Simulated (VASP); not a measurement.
# Hg (R-3m) in VASP: further runs

Runs on Hg. Level: PBE. Tasks: single point.

Everything below comes from runs of VASP 6.6.1. Logs are shortened: lines on timing, memory, paths and dates and some standing lists are left out, and cuts for length are marked.

## 1. The cell of the first run

Symmetry: R-3m, No. 166, trigonal system. The conventional cell has a = 2.972 Å, b = 2.972 Å, c = 22.218 Å, α = 90.00°, β = 90.00°, γ = 120.00°. Within 3.7 Å of Hg (site symmetry -3m) lie 12 Hg at 2.77 to 2.97 Å. Within 3.7 Å of Hg (site symmetry 3m) lie 12 Hg at 2.77 to 3.50 Å.

## 2. Single point, PBE (Mg replaced by Hg, lengths x 0.962, strained)

Input file INCAR:

```
SYSTEM = Hg
PREC = Accurate
ENCUT = 520
EDIFF = 1E-6
ISMEAR = 0
SIGMA = 0.1
LREAL = .False.
LASPH = .True.
NELM = 80
ALGO = Fast
ISIF = 2
LWAVE = .False.
LCHARG = .False.
GGA = PE
NBANDS = 25
```

Input file KPOINTS:

```
Automatic mesh
0
Gamma
  18 18 18
  0 0 0
```

Input file POSCAR:

```
Hg
1.0
    1.4859303891      0.8579023102      7.4058770064
   -1.4859303891      0.8579023102      7.4058770064
    0.0000000000     -1.7158046203      7.4058770064
Hg
3
Direct
    0.0000000000      0.0000000000      0.0000000000
    0.2351906158      0.2351906158      0.2351906158
    0.7648093842      0.7648093842      0.7648093842
```

Potentials or basis: VASP PAW PBE potentials, release 64 (Hg).

Command:

```sh
> cat potpaw_PBE.64/Hg/POTCAR > POTCAR
> mpirun -np 1 vasp_std > vasp.out
```

OUTCAR:

```text
SYSTEM = Hg
   PREC = Accurate
   ENCUT = 520
   EDIFF = 1E-6
   ISMEAR = 0
   LREAL = .False.
   LASPH = .True.
   NELM = 80
   ISIF = 2
   GGA = PE

 ion  position               nearest neighbor table
   1  0.000  0.000  0.000-   3 2.77   3 2.77   2 2.77   2 2.77   3 2.77   2 2.77
   2  0.235  0.235  0.235-   1 2.77   1 2.77   1 2.77   3 3.50   3 3.50   3 3.50
   3  0.765  0.765  0.765-   1 2.77   1 2.77   1 2.77   2 3.50   2 3.50   2 3.50

  LATTYP: Found a trigonal (rhomboedric) cell.
 ALAT       =     7.6020391823
 COS(alpha) =     0.9235870938

  Lattice vectors:

 A1 = (   1.4859303891,   0.8579023102,   7.4058770064)
 A2 = (  -1.4859303891,   0.8579023102,   7.4058770064)
 A3 = (   0.0000000000,  -1.7158046203,   7.4058770064)

Analysis of symmetry for initial positions (statically):
=====================================================================
 Subroutine PRICEL returns:
 Original cell was already a primitive cell.

 Routine SETGRP: Setting up the symmetry group for a
 trigonal (rhombohedral) supercell.

 Subroutine GETGRP returns: Found 12 space group operations
 (whereof 12 operations were pure point group operations)
 out of a pool of 12 trial point group operations.

The static configuration has the point symmetry D_3d.

Analysis of symmetry for dynamics (positions and initial velocities):
=====================================================================
 Subroutine PRICEL returns:
 Original cell was already a primitive cell.

 Routine SETGRP: Setting up the symmetry group for a
 trigonal (rhombohedral) supercell.

 Subroutine GETGRP returns: Found 12 space group operations
 (whereof 12 operations were pure point group operations)
 out of a pool of 12 trial point group operations.

The dynamic configuration has the point symmetry D_3d.

 Subroutine INISYM returns: Found 12 space group operations
 (whereof 12 operations are pure point group operations),
 and found     1 'primitive' translations

----------------------------------------------------------------------------------------

                                     Primitive cell

  volume of cell :      56.6453

  direct lattice vectors                    reciprocal lattice vectors
     1.485930389  0.857902310  7.405877006     0.336489518  0.194272314  0.045009299
    -1.485930389  0.857902310  7.405877006    -0.336489518  0.194272314  0.045009299
     0.000000000 -1.715804620  7.405877006     0.000000000 -0.388544627  0.045009299

  length of vectors
     7.602039182  7.602039182  7.602039182     0.391142895  0.391142895  0.391142895

  position of ions in fractional coordinates (direct lattice)
     0.000000000  0.000000000  0.000000000
     0.235190616  0.235190616  0.235190616
     0.764809384  0.764809384  0.764809384

  ion indices of the primitive-cell ions
   primitive index   ion index
                 1           1
                 2           2
                 3           3

----------------------------------------------------------------------------------------

 KPOINTS: Automatic mesh

Automatic generation of k-mesh.
 Grid dimensions read from file:
 generate k-points for:   18   18   18

 Generating k-lattice:

  Cartesian coordinates                     Fractional coordinates (reciprocal lattice)
     0.018693862  0.010792906  0.002500517     0.055555556  0.000000000  0.000000000
    -0.018693862  0.010792906  0.002500517     0.000000000  0.055555556  0.000000000
     0.000000000 -0.021585813  0.002500517     0.000000000  0.000000000  0.055555556

  Length of vectors
     0.021730161  0.021730161  0.021730161

  Shift w.r.t. Gamma in fractional coordinates (k-lattice)
     0.000000000  0.000000000  0.000000000

 Subroutine IBZKPT returns following result:
 ===========================================

 Found    580 irreducible k-points:

 Following reciprocal coordinates:
            Coordinates               Weight
  0.000000  0.000000  0.000000      1.000000
  0.055556  0.000000  0.000000      6.000000
  0.111111  0.000000  0.000000      6.000000
  0.166667 -0.000000  0.000000      6.000000
  0.222222 -0.000000  0.000000      6.000000
  0.277778 -0.000000  0.000000      6.000000
[... 16 lines left out ...]
 -0.277778  0.055556  0.000000     12.000000
 -0.222222  0.055556 -0.000000     12.000000
 [... further k-points ...]
   k-points           NKPTS =    580   k-points in BZ     NKDIM =    580   number of bands    NBANDS=     25
   number of dos      NEDOS =    301   number of ions     NIONS =      3
   total plane-waves  NPLWV = 216000
   dimension x,y,z NGX =    60 NGY =   60 NGZ =   60
   dimension x,y,z NGXF=   120 NGYF=  120 NGZF=  120
   ions per type =               3
   NGX,Y,Z   is equivalent  to a cutoff of  13.12, 13.12, 13.12 a.u.
   NGXF,Y,Z  is equivalent  to a cutoff of  26.24, 26.24, 26.24 a.u.
 SYSTEM =  Hg
   PREC   = accura    normal or accurate (medium, high low for compatibility)
   ISTART =      0    job   : 0-new  1-cont  2-samecut
   ICHARG =      2    charge: 1-file 2-atom 10-const
   ISPIN  =      1    spin polarized calculation?
   LNONCOLLINEAR =      F non collinear calculations
   LSORBIT =      F    spin-orbit coupling
   LASPH  =      T    aspherical Exc in radial PAW
   ENCUT  =  520.0 eV  38.22 Ry    6.18 a.u.  14.13 14.13 14.13*2*pi/ulx,y,z
   NELM   =     80;   NELMIN=  2; NELMDL= -5     # of ELM steps
   EDIFF  = 0.1E-05   stopping-criterion for ELM
   LREAL  =      F    real-space projection
   EDIFFG = 0.1E-04   stopping-criterion for IOM
   NSW    =      0    number of steps for IOM
   IBRION =     -1    ionic relax: 0-MD 1-quasi-New 2-CG
   NFREE  =      0    steps in history (QN), initial steepest desc. (CG)
   ISIF   =      2    stress and relaxation
   ISYM   =      2    0-nonsym 1-usesym 2-fastsym
   POTIM  = 0.5000    time-step for ionic-motion
   TEBEG  =    0.0;   TEEND  =   0.0 temperature during run
   PSTRESS=    0.0 pullay stress
   NELECT =      36.0000    total number of electrons
   NUPDOWN=      -1.0000    fix difference up-down
   EMIN   =  10.00;   EMAX   =-10.00  energy-range for DOS
   EFERMI =   0.00;   METHOD = LEGACY
   ISMEAR =     0;   SIGMA  =   0.10  broadening in eV -4-tet -1-fermi 0-gaus
   EFERMI_NEDOS =   21; number of points for ismear=-14 and -15
   IALGO  =     68    algorithm
   IMIX   =      4    mixing-type and parameters
     AMIX     =   0.40;   BMIX     =  1.00
     AMIX_MAG =   1.60;   BMIX_MAG =  1.00
  volume/ion in A,a.u.               =      18.88       127.42
  Fermi-wavevector in a.u.,A,eV,Ry     =   1.407519  2.659826 26.954640  1.981110
  Thomas-Fermi vector in A             =   2.529770
   LORBIT       =      0    0 simple, 1 ext, 2 COOP (PROOUT), +10 PAW based schemes
   GGA     = PE    functional components
   LHFCALC =     F    Hartree Fock is set to
   AEXX    =    0.0000 exact exchange contribution
   IVDW    =     0    specifies the selected vdW correction
   LEPSILON=     F    determine dielectric tensor
   LRPA    =     F    only Hartree local field effects (RPA)
 non-spin polarized calculation
 RMM-DIIS sequential band-by-band and
 Gauss-broadening in eV      SIGMA  =   0.10
  energy-cutoff  :      520.00
  volume of cell :       56.65
 maximum number of plane-waves:      1564
 NGX is ok and might be reduce to    60

 number of electron      36.0000001 magnetization

 Free energy of the ion-electron system (eV)
  ---------------------------------------------------
  ext. energy  EPLUGINS =         0.00000000
  ---------------------------------------------------
  free energy    TOTEN  =         1.76787505 eV

  energy without entropy =        1.77332981  energy(sigma->0) =        1.77060243

 E-fermi :   5.1992     XC(G=0): -12.0753

 val. band max:        5.1969364640   @ k =  -0.4444   0.2222   0.1111
 cond. band min:       5.1997999503   @ k =  -0.2778  -0.4444   0.1111
 fundamental gap:      0.0028634863
 Fermi energy:         5.1991719553

 k-point     1 :       0.0000    0.0000    0.0000
  band No.  band energies     occupation
      1      -6.8589      2.00000
      2      -5.1854      2.00000
      3      -4.7816      2.00000
      4      -3.7019      2.00000
      5      -3.7019      2.00000
      6      -3.4131      2.00000
[... 17 lines left out ...]
     24      19.6984      0.00000
     25      19.6985      0.00000

 k-point     2 :       0.0556    0.0000    0.0000
  band No.  band energies     occupation
      1      -6.7742      2.00000
      2      -5.1269      2.00000
      3      -4.7107      2.00000
      4      -3.7354      2.00000
      5      -3.6664      2.00000
      6      -3.4619      2.00000
[... 17 lines left out ...]
     24      19.3026      0.00000
     25      19.4256      0.00000

 k-point     3 :       0.1111    0.0000    0.0000
  band No.  band energies     occupation
      1      -6.5281      2.00000
      2      -4.9671      2.00000
      3      -4.5191      2.00000
      4      -3.8344      2.00000
      5      -3.5863      2.00000
      6      -3.5763      2.00000
[... 17 lines left out ...]
     24      18.4724      0.00000
     25      19.3150      0.00000

 k-point     4 :       0.1667   -0.0000    0.0000
  band No.  band energies     occupation
      1      -6.1505      2.00000
      2      -4.7648      2.00000
      3      -4.2930      2.00000
      4      -4.0077      2.00000
      5      -3.6955      2.00000
      6      -3.4918      2.00000
[... 17 lines left out ...]
     24      18.5217      0.00000
     25      18.6812      0.00000
[... 477 lines left out ...]
 k-point    22 :      -0.3333    0.0556    0.0000
  band No.  band energies     occupation
      1      -5.1227      2.00000
      2      -4.8640      2.00000
      3      -4.7339      2.00000
      4      -4.0270      2.00000
      5      -3.6851      2.00000
      6      -3.4200      2.00000
[... 17 lines left out ...]
     24      13.5009      0.00000
     25      14.9907      0.00000

 k-point    23 :      -0.2778    0.0556    0.0000
  band No.  band energies     occupation
      1      -5.1912      2.00000
      2      -4.6709      2.00000
      3      -4.6608      2.00000
      4      -3.9017      2.00000
      5      -3.6481      2.00000
      6      -3.5928      2.00000
[... 17 lines left out ...]
     24      14.3019      0.00000
     25      15.6630      0.00000

 k-point    24 :      -0.2222    0.0556   -0.0000
  band No.  band energies     occupation
      1      -5.4607      2.00000
      2      -4.5997      2.00000
      3      -4.4236      2.00000
      4      -3.9468      2.00000
      5      -3.7781      2.00000
      6      -3.5405      2.00000
[... 17 lines left out ...]
     24      15.8305      0.00000
     25      16.4998      0.00000

 [... further k-points ...]

------------------------ aborting loop because EDIFF is reached ----------------------------------------

  FORCE on cell =-STRESS in cart. coord.  units (eV):
  Direction    XX          YY          ZZ          XY          YZ          ZX
  --------------------------------------------------------------------------------------
  -------------------------------------------------------------------------------------
  Total       11.8301084     11.8301084     13.6865053      0.0000000      0.0000000      0.0000000
  in kB      334.6071833    334.6071833    387.1142013      0.0000000      0.0000000      0.0000000
  external PRESSURE =     352.1095226 kB  Pullay stress =       0.0000000 kB

 VOLUME and BASIS-vectors are now :
 -----------------------------------------------------------------------------
  energy-cutoff  :      520.00
  volume of cell :       56.65
      direct lattice vectors                 reciprocal lattice vectors
     1.485930389  0.857902310  7.405877006     0.336489518  0.194272314  0.045009299
    -1.485930389  0.857902310  7.405877006    -0.336489518  0.194272314  0.045009299
     0.000000000 -1.715804620  7.405877006     0.000000000 -0.388544627  0.045009299

 POSITION                                       TOTAL-FORCE (eV/Angst)
 -----------------------------------------------------------------------------------
      0.00000      0.00000      0.00000         0.000000     -0.000000     -0.000000
      0.00000      0.00000      5.22538         0.000000     -0.000000     -3.012148
      0.00000      0.00000     16.99225         0.000000      0.000000      3.012148
 -----------------------------------------------------------------------------------
    total drift:                               -0.000000      0.000000     -0.000000

  FREE ENERGIE OF THE ION-ELECTRON SYSTEM (eV)
  ---------------------------------------------------
  free  energy   TOTEN  =         1.7678750477 eV

  energy  without entropy=        1.7733298055  energy(sigma->0) =        1.77060243
```

Run time: 63 min. Hardware: 1 thread of Intel Xeon Platinum 8488C (Sapphire Rapids), shared host; peak memory 0.95 GiB.

Results:

```
Free energy            : 1.7679 eV
Pressure               : 35.2 GPa
Largest force          : 3.012 eV/Å
Band gap on the k mesh : zero (bands 18 and 19 overlap by 2.43 eV)
```

Forces on the atoms (eV/Å):
```
Hg   0.000  0.000  0.000
Hg   0.000  0.000 -3.012
Hg   0.000  0.000  3.012
```

Caveat: the cell differs from its parent crystal (Mg replaced by Hg, lengths x 0.962, strained); the stress differs along the axes, from 33 to 39 GPa; spin-orbit coupling is left out, which moves the levels of the heavy elements; forces of over 1 eV/Å act on the atoms, so gaps and moduli don't describe the material at rest.

(Part 1 of 2 ends here.)
